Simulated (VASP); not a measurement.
Wanted: the native input for a VASP 6.6.1 run.

```yaml
Task: single point
Functional: PBE
Dispersion: D3(BJ)
Potentials_or_basis: VASP PAW PBE potentials, release 64 (Al, Cl)
Cutoff: 520 eV
k_mesh: 5 × 5 × 1
Occupations: gaussian, width 0.1 eV
Spin: no spin polarisation
Dipole_correction: yes
Further_INCAR_settings: ALGO = Normal; EDIFF = 1e-07; NBANDS = 34
```

The structure of Al12Cl lies in POSCAR:

```
Al12Cl
1.0
    5.6314608525      0.0000000000      0.0000000000
    0.0000000000      5.6314608525      0.0000000000
    0.0000000000      0.0000000000     21.1495692393
Al Cl
12 1
Direct
    0.2500000000      0.2500000000      0.1891291475
    0.2500000000      0.7500000000      0.1891291475
    0.7500000000      0.2500000000      0.1891291475
    0.7500000000      0.7500000000      0.1891291475
    0.0000000000      0.0000000000      0.2871045368
    0.0000000000      0.5000000000      0.2871045368
    0.5000000000      0.0000000000      0.2871045368
    0.5000000000      0.5000000000      0.2871045368
    0.2500000000      0.2500000000      0.3853302707
    0.2500000000      0.7500000000      0.3853302707
    0.7500000000      0.2500000000      0.3853302707
    0.7500000000      0.7500000000      0.3853302707
    0.2500000000      0.2500000000      0.5271771313
```

These files were run (other wordings do the same):

INCAR

```
SYSTEM = Al12Cl
  PREC = Accurate
  ENCUT = 520
  EDIFF = 1E-7
  ISMEAR = 0
  SIGMA = 0.1
  LREAL = .False.
  LASPH = .True.
  NELM = 80
  ALGO = Normal
  ISIF = 2
  LWAVE = .False.
  LCHARG = .True.
  LDIPOL = .True.
  IDIPOL = 3
  DIPOL = 0.5 0.5 0.306
  GGA = PE
  IVDW = 12
  LELF = .True.
  LVHAR = .True.
  LVACPOTAV = .True.
  NBANDS = 34
```

KPOINTS

```
regular mesh
0
Gamma
  5 5 1
  0 0 0
```

Potentials or basis: VASP PAW PBE potentials, release 64 (Al, Cl).

Run with:

```sh
$ cat potpaw_PBE.64/Al/POTCAR potpaw_PBE.64/Cl/POTCAR > POTCAR
$ mpirun -np 1 vasp_std > vasp.out
```

Results of the run:

| Quantity | Value |
| --- | --- |
| Largest force | 2.013 eV/Å |
| Band gap on the k mesh | zero (an odd number of electrons rules out a gap without spin polarisation) |
| Dispersion energy per atom | -0.210 eV |

Run time: 2.8 min on 1 thread of Intel(R) Xeon(R) 6975P-C (Granite Rapids), with other jobs on the host, peak memory 0.61 GiB.
